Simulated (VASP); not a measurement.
# CdTe (F-43m) in VASP: further runs

CdTe is run at these levels: PBEsol; tasks: single point, relaxation of cell and atoms.

All numbers are computed with VASP 6.6.1; they aren't measurements. Logs are shortened: lines on timing, memory, paths and dates and some standing lists are left out, and cuts for length are marked.

## (1) The cell of the first run

Symmetry: F-43m, No. 216, cubic system. Conventional cell: a = 6.490 Å, b = 6.490 Å, c = 6.490 Å, α = 90.00°, β = 90.00°, γ = 90.00°. Cd (site symmetry -43m) has 4 Te at 2.81 Å within 3.7 Å. Te (site symmetry -43m) has 4 Cd at 2.81 Å within 3.7 Å.

## (2) Single point, PBEsol

INCAR

```
  PREC = Accurate
  ENCUT = 520
  EDIFF = 1E-7
  ISMEAR = 0
  SIGMA = 0.02
  LREAL = F
  LASPH = T
  NELM = 60
  ALGO = Normal
  ISIF = 2
  LWAVE = F
  LCHARG = F
  GGA = PS
  NBANDS = 16
```

KPOINTS

```
Automatic mesh
0
Gamma
  8 8 8
```

POSCAR

```
CdTe
1.0
    0.0000000000      3.2448256579      3.2448256579
    3.2448256579      0.0000000000      3.2448256579
    3.2448256579      3.2448256579      0.0000000000
Cd Te
1 1
Direct
    0.0000000000      0.0000000000      0.0000000000
    0.2500000000      0.2500000000      0.2500000000
```

Potentials or basis: VASP PAW PBE potentials, release 64 (Cd, Te).

On the command line:

```console
> cat potpaw_PBE.64/Cd/POTCAR potpaw_PBE.64/Te/POTCAR > POTCAR
> mpirun -np 1 vasp_std > vasp.out
```

OUTCAR:

```text
PREC = Accurate
   ENCUT = 520
   EDIFF = 1E-7
   ISMEAR = 0
   LREAL = F
   LASPH = T
   NELM = 60
   ISIF = 2
   GGA = PS

 ion  position               nearest neighbor table
   1  0.000  0.000  0.000-   2 2.81   2 2.81   2 2.81   2 2.81
   2  0.250  0.250  0.250-   1 2.81   1 2.81   1 2.81   1 2.81

  LATTYP: Found a face centered cubic cell.
 ALAT       =     6.4896513158

  Lattice vectors:

 A1 = (   0.0000000000,   3.2448256579,   3.2448256579)
 A2 = (   3.2448256579,   0.0000000000,   3.2448256579)
 A3 = (   3.2448256579,   3.2448256579,   0.0000000000)

Analysis of symmetry for initial positions (statically):
=====================================================================
 Subroutine PRICEL returns:
 Original cell was already a primitive cell.

 Routine SETGRP: Setting up the symmetry group for a
 face centered cubic supercell.

 Subroutine GETGRP returns: Found 24 space group operations
 (whereof 24 operations were pure point group operations)
 out of a pool of 48 trial point group operations.

The static configuration has the point symmetry T_d .

Analysis of symmetry for dynamics (positions and initial velocities):
=====================================================================
 Subroutine PRICEL returns:
 Original cell was already a primitive cell.

 Routine SETGRP: Setting up the symmetry group for a
 face centered cubic supercell.

 Subroutine GETGRP returns: Found 24 space group operations
 (whereof 24 operations were pure point group operations)
 out of a pool of 48 trial point group operations.

The dynamic configuration has the point symmetry T_d .

 Subroutine INISYM returns: Found 24 space group operations
 (whereof 24 operations are pure point group operations),
 and found     1 'primitive' translations

----------------------------------------------------------------------------------------

                                     Primitive cell

  volume of cell :      68.3288

  direct lattice vectors                    reciprocal lattice vectors
     0.000000000  3.244825658  3.244825658    -0.154091484  0.154091484  0.154091484
     3.244825658  0.000000000  3.244825658     0.154091484 -0.154091484  0.154091484
     3.244825658  3.244825658  0.000000000     0.154091484  0.154091484 -0.154091484

  length of vectors
     4.588876453  4.588876453  4.588876453     0.266894279  0.266894279  0.266894279

  position of ions in fractional coordinates (direct lattice)
     0.000000000  0.000000000  0.000000000
     0.250000000  0.250000000  0.250000000

  ion indices of the primitive-cell ions
   primitive index   ion index
                 1           1
                 2           2

----------------------------------------------------------------------------------------

 KPOINTS: Automatic mesh

Automatic generation of k-mesh.
 Grid dimensions read from file:
 generate k-points for:    8    8    8

 Generating k-lattice:

  Cartesian coordinates                     Fractional coordinates (reciprocal lattice)
    -0.019261435  0.019261435  0.019261435     0.125000000  0.000000000  0.000000000
     0.019261435 -0.019261435  0.019261435     0.000000000  0.125000000  0.000000000
     0.019261435  0.019261435 -0.019261435     0.000000000  0.000000000  0.125000000

  Length of vectors
     0.033361785  0.033361785  0.033361785

  Shift w.r.t. Gamma in fractional coordinates (k-lattice)
     0.000000000  0.000000000  0.000000000

 Subroutine IBZKPT returns following result:
 ===========================================

 Found     29 irreducible k-points:

 Following reciprocal coordinates:
            Coordinates               Weight
  0.000000  0.000000  0.000000      1.000000
  0.125000  0.000000  0.000000      8.000000
  0.250000  0.000000  0.000000      8.000000
  0.375000  0.000000  0.000000      8.000000
  0.500000  0.000000  0.000000      4.000000
  0.125000  0.125000  0.000000      6.000000
[... 16 lines left out ...]
  0.500000  0.250000  0.125000     48.000000
 -0.375000  0.250000  0.125000     24.000000
 [... further k-points ...]
   k-points           NKPTS =     29   k-points in BZ     NKDIM =     29   number of bands    NBANDS=     16
   number of dos      NEDOS =    301   number of ions     NIONS =      2
   total plane-waves  NPLWV =  46656
   dimension x,y,z NGX =    36 NGY =   36 NGZ =   36
   dimension x,y,z NGXF=    72 NGYF=   72 NGZF=   72
   ions per type =               1   1
   NGX,Y,Z   is equivalent  to a cutoff of  13.04, 13.04, 13.04 a.u.
   NGXF,Y,Z  is equivalent  to a cutoff of  26.08, 26.08, 26.08 a.u.
 SYSTEM =  unknown system
   PREC   = accura    normal or accurate (medium, high low for compatibility)
   ISTART =      0    job   : 0-new  1-cont  2-samecut
   ICHARG =      2    charge: 1-file 2-atom 10-const
   ISPIN  =      1    spin polarized calculation?
   LNONCOLLINEAR =      F non collinear calculations
   LSORBIT =      F    spin-orbit coupling
   LASPH  =      T    aspherical Exc in radial PAW
   ENCUT  =  520.0 eV  38.22 Ry    6.18 a.u.   8.53  8.53  8.53*2*pi/ulx,y,z
   NELM   =     60;   NELMIN=  2; NELMDL= -5     # of ELM steps
   EDIFF  = 0.1E-06   stopping-criterion for ELM
   LREAL  =      F    real-space projection
   EDIFFG = 0.1E-05   stopping-criterion for IOM
   NSW    =      0    number of steps for IOM
   IBRION =     -1    ionic relax: 0-MD 1-quasi-New 2-CG
   NFREE  =      0    steps in history (QN), initial steepest desc. (CG)
   ISIF   =      2    stress and relaxation
   ISYM   =      2    0-nonsym 1-usesym 2-fastsym
   POTIM  = 0.5000    time-step for ionic-motion
   TEBEG  =    0.0;   TEEND  =   0.0 temperature during run
   PSTRESS=    0.0 pullay stress
   NELECT =      18.0000    total number of electrons
   NUPDOWN=      -1.0000    fix difference up-down
   EMIN   =  10.00;   EMAX   =-10.00  energy-range for DOS
   EFERMI =   0.00;   METHOD = LEGACY
   ISMEAR =     0;   SIGMA  =   0.02  broadening in eV -4-tet -1-fermi 0-gaus
   EFERMI_NEDOS =   21; number of points for ismear=-14 and -15
   IALGO  =     38    algorithm
   IMIX   =      4    mixing-type and parameters
     AMIX     =   0.40;   BMIX     =  1.00
     AMIX_MAG =   1.60;   BMIX_MAG =  1.00
  volume/ion in A,a.u.               =      34.16       230.55
  Fermi-wavevector in a.u.,A,eV,Ry     =   1.049456  1.983185 14.984888  1.101358
  Thomas-Fermi vector in A             =   2.184420
   LORBIT       =      0    0 simple, 1 ext, 2 COOP (PROOUT), +10 PAW based schemes
   GGA     = PS    functional components
   LHFCALC =     F    Hartree Fock is set to
   AEXX    =    0.0000 exact exchange contribution
   IVDW    =     0    specifies the selected vdW correction
   LEPSILON=     F    determine dielectric tensor
   LRPA    =     F    only Hartree local field effects (RPA)
 non-spin polarized calculation
 Gauss-broadening in eV      SIGMA  =   0.02
  energy-cutoff  :      520.00
  volume of cell :       68.33
 maximum number of plane-waves:      1862
 NGX is ok and might be reduce to    36
   NGX = 17   NGY = 17   NGZ = 17

 number of electron      17.9999997 magnetization

 Free energy of the ion-electron system (eV)
  ---------------------------------------------------
  ext. energy  EPLUGINS =         0.00000000
  ---------------------------------------------------
  free energy    TOTEN  =        -5.48946576 eV

  energy without entropy =       -5.48946576  energy(sigma->0) =       -5.48946576

 E-fermi :   2.2847     XC(G=0):  -8.7635

 val. band max:        2.1749281682   @ k =   0.0000   0.0000   0.0000
 cond. band min:       2.8251958934   @ k =   0.0000   0.0000   0.0000
 fundamental gap:      0.6502677252
 Fermi energy:         2.2847266408

 k-point     1 :       0.0000    0.0000    0.0000
  band No.  band energies     occupation
      1      -9.0144      2.00000
      2      -6.0670      2.00000
      3      -6.0670      2.00000
      4      -6.0670      2.00000
      5      -5.8049      2.00000
      6      -5.8049      2.00000
[... 8 lines left out ...]
     15      11.5127      0.00000
     16      11.5127      0.00000

 k-point     2 :       0.1250    0.0000    0.0000
  band No.  band energies     occupation
      1      -8.9555      2.00000
      2      -6.0558      2.00000
      3      -6.0558      2.00000
      4      -6.0225      2.00000
      5      -5.8058      2.00000
      6      -5.8058      2.00000
[... 8 lines left out ...]
     15      10.7690      0.00000
     16      10.7690      0.00000

 k-point     3 :       0.2500    0.0000    0.0000
  band No.  band energies     occupation
      1      -8.8124      2.00000
      2      -6.0311      2.00000
      3      -6.0311      2.00000
      4      -5.8724      2.00000
      5      -5.8054      2.00000
      6      -5.8054      2.00000
[... 8 lines left out ...]
     15      10.5617      0.00000
     16      10.5617      0.00000

 k-point     4 :       0.3750    0.0000    0.0000
  band No.  band energies     occupation
      1      -8.6699      2.00000
      2      -6.0105      2.00000
      3      -6.0105      2.00000
      4      -5.8000      2.00000
      5      -5.8000      2.00000
      6      -5.6216      2.00000
[... 8 lines left out ...]
     15      11.3644      0.00000
     16      11.3644      0.00000
[... 324 lines left out ...]
 k-point    22 :       0.3750    0.2500    0.1250
  band No.  band energies     occupation
      1      -8.7075      2.00000
      2      -6.0031      2.00000
      3      -5.9912      2.00000
      4      -5.8550      2.00000
      5      -5.7956      2.00000
      6      -5.7256      2.00000
[... 8 lines left out ...]
     15      11.9053      0.00000
     16      12.4894      0.00000

 k-point    23 :       0.5000    0.2500    0.1250
  band No.  band energies     occupation
      1      -8.5960      2.00000
      2      -5.9834      2.00000
      3      -5.9733      2.00000
      4      -5.8333      2.00000
      5      -5.7952      2.00000
      6      -5.5050      2.00000
[... 8 lines left out ...]
     15      12.0628      0.00000
     16      12.7656      0.00000

 k-point    24 :      -0.3750    0.2500    0.1250
  band No.  band energies     occupation
      1      -8.5509      2.00000
      2      -5.9784      2.00000
      3      -5.9658      2.00000
      4      -5.8210      2.00000
      5      -5.7995      2.00000
      6      -5.3685      2.00000
[... 8 lines left out ...]
     15      12.1759      0.00000
     16      12.7078      0.00000

 [... further k-points ...]

------------------------ aborting loop because EDIFF is reached ----------------------------------------

  FORCE on cell =-STRESS in cart. coord.  units (eV):
  Direction    XX          YY          ZZ          XY          YZ          ZX
  --------------------------------------------------------------------------------------
  -------------------------------------------------------------------------------------
  Total        0.0653387      0.0653387      0.0653387      0.0000000      0.0000000     -0.0000000
  in kB        1.5320635      1.5320635      1.5320635      0.0000000      0.0000000     -0.0000000
  external PRESSURE =       1.5320635 kB  Pullay stress =       0.0000000 kB

 VOLUME and BASIS-vectors are now :
 -----------------------------------------------------------------------------
  energy-cutoff  :      520.00
  volume of cell :       68.33
      direct lattice vectors                 reciprocal lattice vectors
     0.000000000  3.244825658  3.244825658    -0.154091484  0.154091484  0.154091484
     3.244825658  0.000000000  3.244825658     0.154091484 -0.154091484  0.154091484
     3.244825658  3.244825658  0.000000000     0.154091484  0.154091484 -0.154091484

 POSITION                                       TOTAL-FORCE (eV/Angst)
 -----------------------------------------------------------------------------------
      0.00000      0.00000      0.00000         0.000000      0.000000      0.000000
      1.62241      1.62241      1.62241        -0.000000     -0.000000     -0.000000
 -----------------------------------------------------------------------------------
    total drift:                               -0.000000     -0.000000     -0.000000

  FREE ENERGIE OF THE ION-ELECTRON SYSTEM (eV)
  ---------------------------------------------------
  free  energy   TOTEN  =        -5.4894657564 eV

  energy  without entropy=       -5.4894657564  energy(sigma->0) =       -5.48946576
```

It took 26 s on 1 thread of Intel Xeon Platinum 8488C (Sapphire Rapids), shared host; peak memory 0.21 GiB.

What came out:

```
Free energy            : -5.4895 eV
Pressure               : 0.2 GPa
Band gap on the k mesh : 0.65 eV, direct
```

Levels at points of the mesh, in eV from the valence-band top:
| k point | band 6 | band 7 | band 8 | band 9 | band 10 | band 11 | band 12 | band 13 |
| --- | --- | --- | --- | --- | --- | --- | --- | --- |
| (0.00, 0.00, 0.00) | -7.98 | 0.00 | 0.00 | 0.00 | 0.65 | 4.55 | 4.55 | 4.55 |
| (0.50, 0.00, 0.00) | -7.64 | -4.45 | -0.78 | -0.78 | 1.73 | 5.13 | 5.13 | 6.93 |
| (0.50, 0.50, 0.00) | -7.50 | -4.33 | -1.87 | -1.87 | 2.50 | 2.60 | 8.70 | 9.05 |

Caveat: the PAW data sets were made with another functional, which shifts forces and pressure a little; spin-orbit coupling is left out, which moves the levels of the heavy elements. Expect the measured gap to be larger: semilocal functionals such as PBEsol lack the derivative discontinuity.

## (3) Relaxation of cell and atoms, PBEsol

INCAR

```
PREC = Accurate
ENCUT = 600
EDIFF = 1E-6
ISMEAR = 0
SIGMA = 0.02
LREAL = False
LASPH = True
NELM = 80
ALGO = Normal
ISIF = 3
LWAVE = False
LCHARG = False
GGA = PS
IBRION = 2
NSW = 80
EDIFFG = -0.01
```

KPOINTS is that of step 2.

POSCAR is that of step 2.

Potentials or basis: VASP PAW PBE potentials, release 64 (Cd, Te).

On the command line:

```console
> cat potpaw_PBE.64/Cd/POTCAR potpaw_PBE.64/Te/POTCAR > POTCAR
> mpirun -np 1 vasp_std > vasp.out
```

Wall time 38 s (1 thread of Intel Xeon Platinum 8488C (Sapphire Rapids), shared host); peak memory 0.25 GiB.

The run converged. Its results:

```yaml
Free_energy: -5.4894 eV
Relaxed_volume: 34.29 Å³/atom
Relaxed_cell: a = 4.594 Å, b = 4.594 Å, c = 4.594 Å, α = 60.00°, β = 60.00°, γ = 60.00°
Space_group_after_relaxing_to_0.05_Å: F-43m (No. 216)
Energy_gained_by_relaxing: 0.0 meV/atom
Ionic_steps: 2
Pressure_after_relaxing: 0.0 GPa
Band_gap_on_the_k_mesh: 0.64 eV, direct
```

Final structure:
```
CELL_PARAMETERS angstrom
0.00000 3.24874 3.24874
3.24874 0.00000 3.24874
3.24874 3.24874 0.00000
ATOMIC_POSITIONS crystal
Cd 0.00000 0.00000 0.00000
Te 0.25000 0.25000 0.25000
```

Levels at points of the mesh, in eV from the valence-band top:
```
           k point  band 7  band 8  band 9  band 10  band 11  band 12
(0.00, 0.00, 0.00)    0.00    0.00    0.00     0.64     4.55     4.55
(0.50, 0.00, 0.00)   -4.43   -0.77   -0.77     1.73     5.13     5.13
(0.50, 0.50, 0.00)   -4.31   -1.86   -1.86     2.51     2.60     8.68
```

Caveat: the PAW data sets were made with another functional, which shifts forces and pressure a little; spin-orbit coupling is left out, which moves the levels of the heavy elements.

## (4) Single point, PBEsol

This run uses another cell than the first one, of 37.69 Å³/atom, 1.103 times its volume.

INCAR

```
PREC = Accurate
ENCUT = 500
EDIFF = 1E-6
ISMEAR = 0
SIGMA = 0.1
LREAL = F
LASPH = T
NELM = 120
ALGO = Normal
ISIF = 2
LWAVE = F
LCHARG = T
GGA = PS
LELF = T
LVHAR = T
NBANDS = 16
GGA_COMPAT = F
```

KPOINTS

```
Automatic mesh
0
Gamma
  6 6 6
```

POSCAR

```
CdTe
1.0
    0.0000000000      3.3529480150      3.3529480150
    3.3529480150      0.0000000000      3.3529480150
    3.3529480150      3.3529480150      0.0000000000
Cd Te
1 1
Direct
    0.0000000000      0.0000000000      0.0000000000
    0.2500000000      0.2500000000      0.2500000000
```

On the command line:

```console
> cat potpaw_PBE.64/Cd/POTCAR potpaw_PBE.64/Te/POTCAR > POTCAR
> mpirun -np 1 vasp_std > vasp.out
```

It took 8.2 s on 1 thread of Intel Xeon 6975P-C (Granite Rapids), shared host; peak memory 0.21 GiB.

Results (log left out):

* Free energy: -5.4119 eV
* Pressure: -3.1 GPa
* Band gap on the k mesh: 0.37 eV, direct

Levels at points of the mesh, in eV from the valence-band top:
| k point | band 6 | band 7 | band 8 | band 9 | band 10 | band 11 | band 12 | band 13 |
| --- | --- | --- | --- | --- | --- | --- | --- | --- |
| (0.00, 0.00, 0.00) | -7.76 | 0.00 | 0.00 | 0.00 | 0.37 | 4.60 | 4.60 | 4.60 |
| (0.50, 0.00, 0.00) | -7.49 | -3.93 | -0.64 | -0.64 | 1.63 | 5.15 | 5.15 | 6.80 |
| (0.50, 0.50, 0.00) | -7.38 | -3.88 | -1.56 | -1.56 | 2.59 | 2.70 | 8.20 | 8.55 |

Caveat: the PAW data sets were made with another functional, which shifts forces and pressure a little; spin-orbit coupling is left out, which moves the levels of the heavy elements.

## (5) Single point, PBEsol

INCAR

```
ALGO = Normal
EDIFF = 1E-6
ENCUT = 500
GGA = PS
GGA_COMPAT = F
ISIF = 2
ISMEAR = 0
LASPH = T
LCHARG = F
LREAL = F
LWAVE = F
NBANDS = 16
NELM = 120
PREC = Accurate
SIGMA = 0.02
```

KPOINTS

```
k-points
0
Gamma
  10 10 10
```

POSCAR

```
CdTe
1.0
    0.0000000000      3.2448256579      3.2448256579
    3.2448256579      0.0000000000      3.2448256579
    3.2448256579      3.2448256579      0.0000000000
Cd Te
1 1
Direct
    0.0000000000      0.0000000000      0.0000000000
    0.2500000000      0.2500000000      0.2500000000
```

On the command line:

```console
> cat potpaw_PBE.64/Cd/POTCAR potpaw_PBE.64/Te/POTCAR > POTCAR
> mpirun -np 1 vasp_std > vasp.out
```

It took 18 s on 1 thread of Intel Xeon 6975P-C (Granite Rapids), shared host; peak memory 0.23 GiB.

The run converged. Its results:

```
Free energy            : -5.4903 eV
Pressure               : 0.2 GPa
Band gap on the k mesh : 0.65 eV, direct
```

Levels at points of the mesh, in eV from the valence-band top:
```csv
k point,band 7,band 8,band 9,band 10,band 11,band 12
"(0.00, 0.00, 0.00)",0.00,0.00,0.00,0.65,4.55,4.55
"(0.50, 0.00, 0.00)",-4.45,-0.78,-0.78,1.73,5.13,5.13
"(0.50, 0.50, 0.00)",-4.33,-1.87,-1.87,2.50,2.60,8.70
```

Caveat: the PAW data sets were made with another functional, which shifts forces and pressure a little; spin-orbit coupling is left out, which moves the levels of the heavy elements. A hybrid or GW would open this gap; PBEsol tends to underestimate it.

## (6) Overview

| task | cell | k mesh | cutoff (eV) | smearing | gap on the mesh (eV) | pressure (GPa) |
| --- | --- | --- | --- | --- | --- | --- |
| single point | a = 4.589 Å, angles 60.0°, 2 atoms | 8 × 8 × 8 | 520 | gaussian 0.02 eV | 0.65 | 0.2 |
| relaxation of cell and atoms | relaxed from a = 4.589 Å, angles 60.0°, 2 atoms | 8 × 8 × 8 | 600 | gaussian 0.02 eV | 0.64 | 0.0 |
| single point | a = 4.742 Å, angles 60.0°, 2 atoms | 6 × 6 × 6 | 500 | gaussian 0.1 eV | 0.37 | -3.1 |
| single point | a = 4.589 Å, angles 60.0°, 2 atoms | 10 × 10 × 10 | 500 | gaussian 0.02 eV | 0.65 | 0.2 |

Alike in all rows: level PBEsol; potentials or basis VASP PAW PBE potentials, release 64 (Cd, Te); no spin polarisation.

Caveats: the PAW data sets were made with another functional, which shifts forces and pressure a little; spin-orbit coupling is left out, which moves the levels of the heavy elements.

Absolute energies hang on the potentials; compare differences alone.
